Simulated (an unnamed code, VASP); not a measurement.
This is a calculation of Fe for the unnamed code.

input

```
crystal:
  lattice:
    - [-1.443, 1.443, 1.443]
    - [1.443, -1.443, 1.443]
    - [1.443, 1.443, -1.443]
  atoms:
    - { symbol: Fe, position: [0.0, 0.0, 0.0], spin: 3.0 }
hamiltonian:
  xc: hse06
  pseudopotentials: { kind: paw }
magnetization:
  spin_polarized: true
kpoints:
  mp_grid: { grid: [8, 8, 8] }
scf:
  occupations: { method: fermi_dirac, width: 0.05 }
output:
  forces: true
  stress: true
  eigenvalues: true
```

Q: Translate it to VASP 6.6.1. Potentials there: VASP PAW PBE potentials, release 64 (Fe).

A: As run (the cutoff follows the program's own potentials):

POSCAR

```
Fe
1.0
   -1.4430000000      1.4430000000      1.4430000000
    1.4430000000     -1.4430000000      1.4430000000
    1.4430000000      1.4430000000     -1.4430000000
Fe
1
Direct
    0.0000000000      0.0000000000      0.0000000000
```

File INCAR.step1:

```
SYSTEM = Fe
ALGO     = Normal         ! electronic algorithm
EDIFF    = 1E-5           ! SCF threshold, eV
ENCUT    = 520            ! plane-wave cutoff, eV
GGA      = PE             ! functional
ISIF     = 2              ! what is computed and relaxed
ISMEAR   = -1             ! smearing method
ISPIN    = 2              ! spin polarisation
LASPH    = .True.         ! aspherical terms in the spheres
LCHARG   = .False.        ! write CHGCAR
LMAXMIX  = 4              ! l up to which the mixer works
LORBIT   = 11             ! projections on sites
LREAL    = .False.        ! projectors in reciprocal space
LWAVE    = .True.         ! write WAVECAR
MAGMOM   = 3              ! initial moments
NBANDS   = 14             ! bands
NELM     = 150            ! most SCF steps
PREC     = Accurate       ! precision mode
SIGMA    = 0.05           ! smearing width, eV
```

INCAR.step2

```
SYSTEM = Fe
ALGO     = Normal         ! electronic algorithm
EDIFF    = 1E-7           ! SCF threshold, eV
ENCUT    = 520            ! plane-wave cutoff, eV
GGA      = PE             ! functional
HFSCREEN = 0.2079         ! screening, 1/A
ISIF     = 2              ! what is computed and relaxed
ISMEAR   = -1             ! smearing method
ISPIN    = 2              ! spin polarisation
ISTART   = 1            
LASPH    = .True.         ! aspherical terms in the spheres
LCHARG   = .False.        ! write CHGCAR
LHFCALC  = .True.         ! exact exchange
LMAXMIX  = 4              ! l up to which the mixer works
LORBIT   = 11             ! projections on sites
LREAL    = .False.        ! projectors in reciprocal space
LWAVE    = .False.        ! write WAVECAR
MAGMOM   = 3              ! initial moments
NBANDS   = 14             ! bands
NELM     = 150            ! most SCF steps
PREC     = Accurate       ! precision mode
PRECFOCK = Normal       
SIGMA    = 0.05           ! smearing width, eV
```

Contents of KPOINTS:

```
k-points
0
Gamma
  8 8 8
  0 0 0
```

Potentials or basis: VASP PAW PBE potentials, release 64 (Fe).

Launch:

```console
$ cat potpaw_PBE.64/Fe/POTCAR > POTCAR
$ cp INCAR.step1 INCAR
$ mpirun -np 1 vasp_std > vasp.out
$ cp INCAR.step2 INCAR
$ mpirun -np 1 vasp_std > vasp.out
```

Both were run:

|  | VASP | unnamed code | unnamed code less VASP |
| --- | --- | --- | --- |
| gap on the k mesh at the Fermi level (eV) | none | none | - |
| pressure (GPa) | 3.1 | 2.8 | -0.30 |
| net moment per atom (μB) | 2.78 | 2.79 | +0.001 |
| size of the moment on the site where the two differ most (μB) | 2.86 | 3.02 | +0.158 |

Site moments also hang on the region over which each program counts them. A gap of «none» marks a metal or a gap that the smearing closes. VASP's potentials hold 8 valence electrons a cell and the unnamed code's 16, so a difference there can come from the potentials and not from the codes.

The k mesh is coarse, so the values compare programs but aren't converged. Noted on the unnamed code's run: the magnetic or orbital state may not be the lowest.

How long it took:

|  | unnamed code | VASP |
| --- | --- | --- |
| wall time | 37 s | not given |
| run on | 2 threads | 1 core |
| processor | AMD EPYC 7R13 (Zen 3) | Intel Xeon Platinum 8259CL (Skylake/Cascade Lake) |
| GPUs | 1 NVIDIA H100 GPU | none |
| launch command | not recorded | `mpirun -np 1 vasp_std > vasp.out` |

Each time is that of a single run on a host shared with other jobs, which can slow it. A run may also have computed things that aren't shown. The unnamed code was a development build.
